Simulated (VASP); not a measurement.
Crystal: SiO2.

```xyz
9
Lattice="5.0200 0.0000 0.0000 -2.5100 4.3475 0.0000 0.0000 0.0000 5.5095" Properties=species:S:1:pos:R:3 pbc="T T T"
Si    1.3139    2.2758    0.0000
Si   -1.1961    2.0717    3.6730
Si    2.3922    0.0000    1.8365
O     0.2436    1.8019    4.3777
O     0.8277    3.6576    0.7047
O    -1.0714    3.2356    2.5412
O     1.4386    1.1119    1.1318
O     3.3378    0.6899    2.9683
O     2.7537    2.5456    4.8048
```

```yaml
Program: VASP 6.6.1
Task: relaxation of cell and atoms
Functional: PBEsol
Potentials_or_basis: VASP PAW PBE potentials, release 64 (Si, O)
Cutoff: 600 eV
k_mesh: 6 × 6 × 4
Occupations: fermi-dirac, width 0.02 eV
Spin: no spin polarisation
```

At the start: pressure -2.3 GPa; volume 13.36 Å³/atom.

How do energy, volume and symmetry change on relaxing?

Over 30 steps the energy falls by 2.4 meV/atom and the volume is 12.80 Å³/atom (-4.2 %); space group P3_121 (No. 152, to 0.1 Å) before and after.

The path:
| step | energy change (eV) | largest force (eV/Å) | pressure (GPa) | volume (Å³) |
| --- | --- | --- | --- | --- |
| 1 | 0.0000 | 0.0909 | -2.30 | 120.24 |
| 2 | 0.0099 | 0.2293 | 3.24 | 116.93 |
| 3 | -0.0107 | 0.0412 | -0.06 | 118.84 |
| 4 | -0.0107 | 0.0439 | -0.01 | 118.81 |
| 5 | -0.0112 | 0.0380 | 0.00 | 118.72 |
| 6 | -0.0121 | 0.0309 | 0.03 | 118.42 |
| 7 | -0.0121 | 0.0641 | 0.09 | 117.84 |
| 8 | -0.0124 | 0.0453 | 0.07 | 118.11 |
| 9 | -0.0128 | 0.0537 | 0.01 | 118.07 |
| 10 | -0.0129 | 0.0848 | -0.04 | 118.03 |
| 11 | -0.0131 | 0.0823 | -0.06 | 118.01 |
| 12 | -0.0136 | 0.0755 | -0.09 | 117.95 |
| 13 | -0.0147 | 0.0631 | -0.17 | 117.82 |
| 14 | -0.0164 | 0.0447 | -0.34 | 117.56 |
| 15 | -0.0182 | 0.0618 | -0.71 | 117.05 |
| 16 | -0.0189 | 0.0498 | -0.57 | 116.85 |
| 17 | -0.0202 | 0.0285 | -0.15 | 116.24 |
| 18 | -0.0192 | 0.0979 | 0.69 | 115.03 |
| 19 | -0.0204 | 0.0493 | 0.11 | 115.87 |
| 20 | -0.0206 | 0.0306 | 0.12 | 115.78 |
| 21 | -0.0208 | 0.0539 | 0.13 | 115.54 |
| 22 | -0.0211 | 0.0204 | 0.00 | 115.48 |
| 23 | -0.0212 | 0.0268 | -0.12 | 115.43 |
| 24 | -0.0213 | 0.0066 | -0.11 | 115.31 |
| 25 | -0.0213 | 0.0085 | -0.10 | 115.25 |
| 26 | -0.0214 | 0.0051 | 0.01 | 115.18 |
| 27 | -0.0214 | 0.0055 | 0.03 | 115.17 |
| 28 | -0.0214 | 0.0053 | 0.03 | 115.17 |
| 29 | -0.0214 | 0.0122 | 0.02 | 115.18 |
| 30 | -0.0214 | 0.0025 | 0.00 | 115.19 |

Final structure:
```xyz
9
Lattice="4.9442 0.0000 0.0000 -2.4721 4.2818 0.0000 0.0000 0.0000 5.4411" Properties=species:S:1:pos:R:3 pbc="T T T"
Si    1.3120    2.2724    0.0000
Si    3.7841    2.0094    3.6274
Si    2.3202    0.0000    1.8137
O     0.3080    1.7661    4.2688
O     0.7886    3.6654    0.6414
O    -1.0966    3.1320    2.4551
O     1.3755    1.1498    1.1723
O     3.2607    0.6164    2.9860
O     2.7800    2.5157    4.7997
```

Caveat: the PAW data sets were made with another functional, which shifts forces and pressure a little.

Run time: the PBEsol cell relaxation behind this (9 atoms in its input) took 40 min on one MPI rank of virtual AMD Turin. Command: `mpirun -np 1 vasp_std > vasp.out`. The host was shared, so the time is rough.
